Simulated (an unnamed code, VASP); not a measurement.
# LiCl: VASP beside the unnamed code

INCAR

```
PREC     = Accurate       # precision mode
ENCUT    = 600            # plane-wave cutoff, eV
EDIFF    = 1E-7           # SCF threshold, eV
ISMEAR   = 0              # smearing method
SIGMA    = 0.02           # smearing width, eV
LREAL    = F              # projectors in reciprocal space
LASPH    = T              # aspherical terms in the spheres
NELM     = 60             # most SCF steps
ALGO     = Normal         # electronic algorithm
ISIF     = 3              # what is computed and relaxed
LWAVE    = F              # write WAVECAR
LCHARG   = F              # write CHGCAR
IBRION   = 2              # ionic algorithm
NSW      = 100            # ionic steps
EDIFFG   = -0.002         # ionic threshold
```

The input KPOINTS:

```
regular mesh
0
Gamma
  12 12 12
```

The input POSCAR:

```
LiCl
1.0
    0.0000000000      2.5421223400      2.5421223400
    2.5421223400      0.0000000000      2.5421223400
    2.5421223400      2.5421223400      0.0000000000
Li Cl
1 1
Direct
    0.0000000000      0.0000000000      0.0000000000
    0.5000000000      0.5000000000      0.5000000000
```

Input for the unnamed code:

```yaml
crystal:
  lattice:
    - [0.0, 2.54212234, 2.54212234]
    - [2.54212234, 0.0, 2.54212234]
    - [2.54212234, 2.54212234, 0.0]
  atoms:
    - { symbol: Li, position: [0.0, 0.0, 0.0] }
    - { symbol: Cl, position: [0.5, 0.5, 0.5] }
basis:
  ecutwfc: 420
kpoints:
  mp_grid: { grid: [12, 12, 12] }
hamiltonian:
  xc: lda
  pseudopotentials: { kind: paw, paw: { folder: soft_1 } }
scf:
  occupations: { method: gaussian, width: 0.02 }
output:
  forces: true
  stress: true
  eigenvalues: true
  write_density: true
  write_potential: true
  elf: true
  volumetric_format: npy
relax:
  adjacent_minimum: "off"
  f_tol: 0.002
  max_steps: 80
  cell: { stress_tol: 0.02 }
```

Alike in both runs: task relaxation of cell and atoms; functional LDA; k mesh 12 × 12 × 12; occupations gaussian, width 0.02 eV; no spin polarisation.

```csv
,VASP,unnamed code
version,VASP 6.6.1,unnamed code
potentials or method,"VASP PAW LDA potentials, release 64 (Li_sv, Cl), cutoff 600 eV","scalar-relativistic, plane waves, PAW"
valence electrons in the cell,10,10
```

|  | VASP | unnamed code | unnamed code less VASP |
| --- | --- | --- | --- |
| gap on the k mesh at the Fermi level, each at its own relaxed structure (eV) | 6.51 | 6.48 | -0.025 |
| relaxed volume (Å³/atom) | 15.26 | 15.29 | +0.033 |
| relaxed cell length with the largest relative difference (Å) | 3.508 | 3.510 | +0.0025 |

LDA's correlation is that of Perdew and Zunger in VASP and of Perdew and Wang (1992) in the unnamed code.

Noted on VASP's run: the cutoff is short for stress, so the pressure is rough.

Cost of the runs:

- unnamed code: 3.7 s of wall time on 2 threads of an Arm Neoverse V1, started by `dft run input.yaml --threads 2 --pin off --max-ram 5120MiB --backend cpu --events-out ev --progress --plain --runs-dir out`.

Each time is that of a single run on a host shared with other jobs, which can slow it. The unnamed code's time covers its whole relaxation, of 5 steps. The unnamed code was a development build.
